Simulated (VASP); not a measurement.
# SmTa3Cl2 (I-4m2) in VASP: single point with PBE

Aim: the single point of SmTa3Cl2 with PBE.

Everything below comes from runs of VASP 6.6.1. Logs are shortened: lines on timing, memory, paths and dates and some standing lists are left out, and cuts for length are marked.

## Step 1: The cell of the first run

It takes space group I-4m2 (No. 119, tetragonal). Conventional cell: a = 5.024 Å, b = 5.024 Å, c = 11.245 Å, α = 90.00°, β = 90.00°, γ = 90.00°. Within 3.8 Å of Sm (site symmetry -4m2) lie 8 Ta at 2.92 to 3.55 Å and 2 Cl at 3.02 Å. Within 3.4 Å of Ta (site symmetry -4m2) lie 2 Cl at 2.60 Å and 4 Ta at 2.92 Å. Ta (site symmetry 2mm) has 3 Ta at 2.64 to 2.92 Å and 4 Cl at 2.75 to 2.94 Å and 2 Sm at 2.92 Å within 3.5 Å. Within 3.4 Å of Cl (site symmetry 2mm) lie 5 Ta at 2.60 to 2.94 Å and 1 Sm at 3.02 Å.

The cell was built from a structure type or drawn by symmetry, and may not be a known phase.

## Step 2: Single point, PBE

Input file INCAR:

```
ALGO     = Normal         # electronic algorithm
EDIFF    = 1E-6           # SCF threshold, eV
ENCUT    = 500            # plane-wave cutoff, eV
GGA      = PE             # functional
GGA_COMPAT= False        
ISIF     = 2              # what is computed and relaxed
ISMEAR   = 0              # smearing method
LASPH    = True           # aspherical terms in the spheres
LCHARG   = False          # write CHGCAR
LMAXMIX  = 6              # l up to which the mixer works
LREAL    = False          # projectors in reciprocal space
LWAVE    = False          # write WAVECAR
NBANDS   = 38             # bands
NELM     = 200            # most SCF steps
PREC     = Accurate       # precision mode
SIGMA    = 0.2            # smearing width, eV
```

Input file KPOINTS:

```
k-points
0
Gamma
  4 4 4
```

Input file POSCAR:

```
SmTa3Cl2
1.0
   -2.5119469931      2.5119469931      5.6223562004
    2.5119469931     -2.5119469931      5.6223562004
    2.5119469931      2.5119469931     -5.6223562004
Sm Ta Cl
1 3 2
Direct
    0.0000000000      0.0000000000      0.0000000000
    0.5000000000      0.5000000000      0.0000000000
    0.8672144461      0.3672144461      0.5000000000
    0.6327855539      0.1327855539      0.5000000000
    0.7315319493      0.7315319493      0.0000000000
    0.2684680507      0.2684680507      0.0000000000
```

Potentials or basis: VASP PAW PBE potentials, release 64 (Sm_3, Ta_pv, Cl), 4f in core.

The run is started by

```bash
cat potpaw_PBE.64/Sm_3/POTCAR potpaw_PBE.64/Ta_pv/POTCAR potpaw_PBE.64/Cl/POTCAR > POTCAR
mpirun -np 1 vasp_std > vasp.out
```

OUTCAR:

```text
EDIFF = 1E-6
   ENCUT = 500
   GGA = PE
   ISIF = 2
   ISMEAR = 0
   LASPH = True
   LREAL = False
   NELM = 200
   PREC = Accurate

 ion  position               nearest neighbor table
   1  0.000  0.000  0.000-   4 2.92   3 2.92   4 2.92   3 2.92   5 3.02   6 3.02   2 3.55   2 3.55
                             2 3.55   2 3.55
   2  0.500  0.500  0.000-   5 2.60   6 2.60   4 2.92   3 2.92   4 2.92   3 2.92   1 3.55   1 3.55
                             1 3.55   1 3.55
   3  0.867  0.367  0.500-   4 2.64   6 2.75   6 2.75   1 2.92   1 2.92   2 2.92   2 2.92   5 2.94
                             5 2.94
   4  0.633  0.133  0.500-   3 2.64   5 2.75   5 2.75   1 2.92   2 2.92   2 2.92   1 2.92   6 2.94
                             6 2.94
   5  0.732  0.732  0.000-   2 2.60   4 2.75   4 2.75   3 2.94   3 2.94   1 3.02
   6  0.268  0.268  0.000-   2 2.60   3 2.75   3 2.75   4 2.94   4 2.94   1 3.02

  LATTYP: Found a body centered tetragonal cell.
 ALAT       =     5.0238939862
 C/A-ratio  =     2.2382463547

  Lattice vectors:

 A1 = (  -2.5119469931,   2.5119469931,   5.6223562004)
 A2 = (   2.5119469931,  -2.5119469931,   5.6223562004)
 A3 = (   2.5119469931,   2.5119469931,  -5.6223562004)

Analysis of symmetry for initial positions (statically):
=====================================================================
 Subroutine PRICEL returns:
 Original cell was already a primitive cell.

 Routine SETGRP: Setting up the symmetry group for a
 body centered tetragonal supercell.

 Subroutine GETGRP returns: Found  8 space group operations
 (whereof  8 operations were pure point group operations)
 out of a pool of 16 trial point group operations.

The static configuration has the point symmetry D_2d.

Analysis of symmetry for dynamics (positions and initial velocities):
=====================================================================
 Subroutine PRICEL returns:
 Original cell was already a primitive cell.

 Routine SETGRP: Setting up the symmetry group for a
 body centered tetragonal supercell.

 Subroutine GETGRP returns: Found  8 space group operations
 (whereof  8 operations were pure point group operations)
 out of a pool of 16 trial point group operations.

The dynamic configuration has the point symmetry D_2d.

 Subroutine INISYM returns: Found  8 space group operations
 (whereof  8 operations are pure point group operations),
 and found     1 'primitive' translations

[... 92 lines left out ...]
   EDIFFG = 0.1E-04   stopping-criterion for IOM
   NSW    =      0    number of steps for IOM
   IBRION =     -1    ionic relax: 0-MD 1-quasi-New 2-CG
   NFREE  =      0    steps in history (QN), initial steepest desc. (CG)
   ISIF   =      2    stress and relaxation
   ISYM   =      2    0-nonsym 1-usesym 2-fastsym
   POTIM  = 0.5000    time-step for ionic-motion
   TEBEG  =    0.0;   TEEND  =   0.0 temperature during run
   PSTRESS=    0.0 pullay stress
   NELECT =      58.0000    total number of electrons
   NUPDOWN=      -1.0000    fix difference up-down
   EMIN   =  10.00;   EMAX   =-10.00  energy-range for DOS
   EFERMI =   0.00;   METHOD = LEGACY
   ISMEAR =     0;   SIGMA  =   0.20  broadening in eV -4-tet -1-fermi 0-gaus
   EFERMI_NEDOS =   21; number of points for ismear=-14 and -15
   IALGO  =     38    algorithm
   IMIX   =      4    mixing-type and parameters
     AMIX     =   0.40;   BMIX     =  1.00
     AMIX_MAG =   1.60;   BMIX_MAG =  1.00
  volume/ion in A,a.u.               =      23.65       159.60
  Fermi-wavevector in a.u.,A,eV,Ry     =   1.214929  2.295884 20.082929  1.476054
  Thomas-Fermi vector in A             =   2.350333
   LORBIT       =      0    0 simple, 1 ext, 2 COOP (PROOUT), +10 PAW based schemes
   GGA     = PE    functional components
   LHFCALC =     F    Hartree Fock is set to
   AEXX    =    0.0000 exact exchange contribution
   IVDW    =     0    specifies the selected vdW correction
   LEPSILON=     F    determine dielectric tensor
   LRPA    =     F    only Hartree local field effects (RPA)
 non-spin polarized calculation
 Gauss-broadening in eV      SIGMA  =   0.20
  energy-cutoff  :      500.00
  volume of cell :      141.91
 maximum number of plane-waves:      3616
 NGX is ok and might be reduce to    50
   NGX = 25   NGY = 25   NGZ = 25

 number of electron      58.0000000 magnetization

 Free energy of the ion-electron system (eV)
  ---------------------------------------------------
  ext. energy  EPLUGINS =         0.00000000
  ---------------------------------------------------
  free energy    TOTEN  =       -40.14441007 eV

  energy without entropy =      -39.99067049  energy(sigma->0) =      -40.06754028

 E-fermi :   4.1995     XC(G=0): -10.2534

 val. band max:        4.1902685198   @ k =  -0.2500   0.2500   0.0000
 cond. band min:       4.2038075508   @ k =   0.2500   0.2500   0.0000
 fundamental gap:      0.0135390310
 Fermi energy:         4.1995295748

 k-point     1 :       0.0000    0.0000    0.0000
  band No.  band energies     occupation
      1     -36.1154      2.00000
      2     -30.4872      2.00000
      3     -30.3787      2.00000
      4     -30.3254      2.00000
      5     -30.3254      2.00000
      6     -30.2761      2.00000
[... 522 lines left out ...]
     37       7.3184      0.00000
     38       7.4736      0.00000

------------------------ aborting loop because EDIFF is reached ----------------------------------------

  FORCE on cell =-STRESS in cart. coord.  units (eV):
  Direction    XX          YY          ZZ          XY          YZ          ZX
  --------------------------------------------------------------------------------------
  -------------------------------------------------------------------------------------
  Total        0.1791469      0.1791469      0.7302333      0.0000000      0.0000000      0.0000000
  in kB        2.0226490      2.0226490      8.2446637      0.0000000      0.0000000      0.0000000
  external PRESSURE =       4.0966539 kB  Pullay stress =       0.0000000 kB

 VOLUME and BASIS-vectors are now :
 -----------------------------------------------------------------------------
  energy-cutoff  :      500.00
  volume of cell :      141.91
      direct lattice vectors                 reciprocal lattice vectors
    -2.511946993  2.511946993  5.622356200     0.000000000  0.199048786  0.088930687
     2.511946993 -2.511946993  5.622356200     0.199048786  0.000000000  0.088930687
     2.511946993  2.511946993 -5.622356200     0.199048786  0.199048786  0.000000000

 POSITION                                       TOTAL-FORCE (eV/Angst)
 -----------------------------------------------------------------------------------
      0.00000      0.00000      0.00000         0.000000     -0.000000     -0.000000
      0.00000      0.00000      5.62236         0.000000     -0.000000     -0.000000
     -0.00000      2.51195      4.12922         0.000000     -0.000000      0.046648
      0.00000      2.51195      1.49314         0.000000     -0.000000     -0.046648
      0.00000      0.00000      8.22587        -0.000000      0.000000      0.030822
      0.00000      0.00000      3.01885        -0.000000      0.000000     -0.030822
 -----------------------------------------------------------------------------------
    total drift:                               -0.000000      0.000000      0.000000

  FREE ENERGIE OF THE ION-ELECTRON SYSTEM (eV)
  ---------------------------------------------------
  free  energy   TOTEN  =       -40.1444100724 eV

  energy  without entropy=      -39.9906704912  energy(sigma->0) =      -40.06754028
```

OSZICAR:

```text
N       E                     dE             d eps       ncg     rms          rms(c)
DAV:   1     0.525293033872E+03    0.52529E+03   -0.29301E+04   988   0.141E+03
DAV:   2    -0.107232745058E+02   -0.53602E+03   -0.52344E+03  1098   0.395E+02
DAV:   3    -0.417421262965E+02   -0.31019E+02   -0.30244E+02  1322   0.837E+01
DAV:   4    -0.426321944029E+02   -0.89007E+00   -0.88322E+00  1224   0.136E+01
DAV:   5    -0.426563164385E+02   -0.24122E-01   -0.24082E-01  1280   0.213E+00    0.196E+01
DAV:   6    -0.406499095545E+02    0.20064E+01   -0.20944E+01  1250   0.140E+01    0.112E+01
DAV:   7    -0.402972363543E+02    0.35267E+00   -0.35362E+00  1226   0.798E+00    0.752E+00
DAV:   8    -0.402790841658E+02    0.18152E-01   -0.19173E+00  1328   0.680E+00    0.387E+00
DAV:   9    -0.401488116088E+02    0.13027E+00   -0.83043E-01  1298   0.359E+00    0.910E-01
DAV:  10    -0.401444188319E+02    0.43928E-02   -0.90975E-02  1282   0.116E+00    0.385E-01
DAV:  11    -0.401440366491E+02    0.38218E-03   -0.68519E-03  1260   0.352E-01    0.914E-02
DAV:  12    -0.401442569424E+02   -0.22029E-03   -0.67606E-04  1304   0.123E-01    0.365E-02
DAV:  13    -0.401443910340E+02   -0.13409E-03   -0.17272E-04  1180   0.596E-02    0.971E-03
DAV:  14    -0.401444070284E+02   -0.15994E-04   -0.20034E-05  1050   0.192E-02    0.609E-03
DAV:  15    -0.401444097467E+02   -0.27183E-05   -0.43821E-06   980   0.808E-03    0.205E-03
DAV:  16    -0.401444100724E+02   -0.32573E-06   -0.37295E-07   716   0.287E-03
   1 F= -.40144410E+02 E0= -.40067540E+02  d E =-.153740E+00
```

stdout:

```text
POSCAR found type information on POSCAR SmTaCl
 POSCAR found :  3 types and       6 ions
 scaLAPACK will be used
 LDA part: xc-table for (Slater+PW92), standard interpolation
 POSCAR, INCAR and KPOINTS ok, starting setup
 FFT: planning ... GRIDC
 FFT: planning ... GRID_SOFT
 FFT: planning ... GRID
 WAVECAR not read
 entering main loop
```

Wall time 2.8 min (1 thread of Intel Xeon 6975P-C (Granite Rapids), shared host); peak memory 0.38 GiB.

What came out:

| Quantity | Value |
| --- | --- |
| Free energy | -40.1444 eV |
| Pressure | 0.4 GPa |
| Largest force | 0.047 eV/Å |
| Band gap on the k mesh | zero (bands 29 and 30 overlap by 1.00 eV) |

Forces in eV/Å, atoms in the order of the input:
```
Sm   0.000  0.000  0.000
Ta   0.000  0.000  0.000
Ta   0.000  0.000  0.047
Ta   0.000  0.000 -0.047
Cl   0.000  0.000  0.031
Cl   0.000  0.000 -0.031
```

Stress tensor (GPa, compression positive):
```
0.20 0.00 0.00
0.00 0.20 0.00
0.00 0.00 0.82
```

Caveat: spin-orbit coupling is left out, which moves the levels of the heavy elements; the 4f electrons are frozen in the core, so they carry no moment and show no levels; the run has no spin polarisation.
